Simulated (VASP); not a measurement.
HfC, 2 atoms in the cell. It takes space group Fm-3m (No. 225, cubic). Conventional cell: a = 4.650 Å, b = 4.650 Å, c = 4.650 Å, α = 90.00°, β = 90.00°, γ = 90.00°. Within 3.1 Å of Hf (site symmetry m-3m) lie 6 C at 2.33 Å. C (site symmetry m-3m) has 6 Hf at 2.33 Å within 3.1 Å. 

- Program: VASP 6.6.1
- Task: single point
- Functional: PBEsol
- Potentials or basis: VASP PAW PBE potentials, release 64 (Hf_pv, C)
- Cutoff: 600 eV
- k mesh: 12 × 12 × 12
- Occupations: gaussian, width 0.05 eV
- Spin: no spin polarisation
- Dipole correction: no
- Further INCAR settings: ALGO = Normal; EDIFF = 1e-06; NBANDS = 14

Potentials or basis: VASP PAW PBE potentials, release 64 (Hf_pv, C).

Command:

```bash
$ cat potpaw_PBE.64/Hf_pv/POTCAR potpaw_PBE.64/C/POTCAR > POTCAR
$ mpirun -np 1 vasp_std > vasp.out
```

Hardware: 1 thread of Intel Xeon 8481C (shared host).

Problem. How long does it take, and how much memory?

Solution. It took 23 s on 1 thread of Intel Xeon 8481C (shared host), peak memory 0.18 GiB. Counts: scf iterations 12, k points 72.
